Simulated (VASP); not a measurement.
# RbBiO3: single point with LDA

Crystal: RbBiO3.

```
Rb Bi O
1.0
     4.42382    0.00000    0.00000
     0.00000    4.42382    0.00000
     0.00000    0.00000    4.42382
Rb Bi O
1 1 3
Direct
  0.00000 0.00000 0.00000
  0.50000 0.50000 0.50000
  0.50000 0.50000 0.00000
  0.50000 0.00000 0.50000
  0.00000 0.50000 0.50000
```

* Program: VASP 6.6.1
* Task: single point
* Functional: LDA
* Potentials or basis: VASP PAW LDA potentials, release 64 (Rb_sv, Bi_d, O)
* Cutoff: 600 eV
* k mesh: 5 × 5 × 5
* Occupations: gaussian, width 0.01 eV
* Spin: no spin polarisation

```yaml
Pressure: -11.0 GPa
Band_gap_on_the_k_mesh: zero (bands 21 and 22 overlap by 0.58 eV)
```

Levels at points of the mesh, in eV from the Fermi level:
| k point | band 18 | band 19 | band 20 | band 21 | band 22 | band 23 | band 24 | band 25 |
| --- | --- | --- | --- | --- | --- | --- | --- | --- |
| (0.00, 0.00, 0.00) | -0.60 | -0.60 | -0.54 | -0.54 | -0.54 | 6.41 | 7.57 | 7.57 |

Run time: 20 s on 1 thread of Intel Xeon 8481C, on a shared host, peak memory 0.18 GiB.

Caveat: the cell stands under tension; spin-orbit coupling is left out, which moves the levels of the heavy elements.
